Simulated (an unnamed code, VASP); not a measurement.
# Two plane-wave programs on Re

```
CELL_PARAMETERS angstrom
1.41100 -4.07542 0.02740
1.41100 4.07542 0.02740
-0.05385 0.00000 2.77755
ATOMIC_POSITIONS crystal
Re 0.86104 0.13896 0.25000
Re 0.13896 0.86104 0.75000
```

Alike in both runs: functional PBE; k mesh 8 × 8 × 6; occupations gaussian, width 0.1 eV; no spin polarisation.

The unnamed code relaxed the structure, and its values are those at the end. VASP's run is a single point on that final structure, the one shown.

```csv
,VASP,unnamed code
version,VASP 6.6.1,unnamed code
potentials or method,"VASP PAW PBE potentials, release 64 (Re_sv_GW)","scalar-relativistic, plane waves, PAW"
plane-wave cutoff (eV),560,420
valence electrons in the cell,30,30
```

|  | VASP | unnamed code | unnamed code less VASP |
| --- | --- | --- | --- |
| gap on the k mesh at the Fermi level (eV) | none | none | - |
| pressure (GPa) | -1.4 | 0.0 | +1.40 |

A gap of «none» marks a metal or a gap that the smearing closes.

The k mesh is coarse, so the values compare programs but aren't converged. Spin-orbit coupling is off throughout.
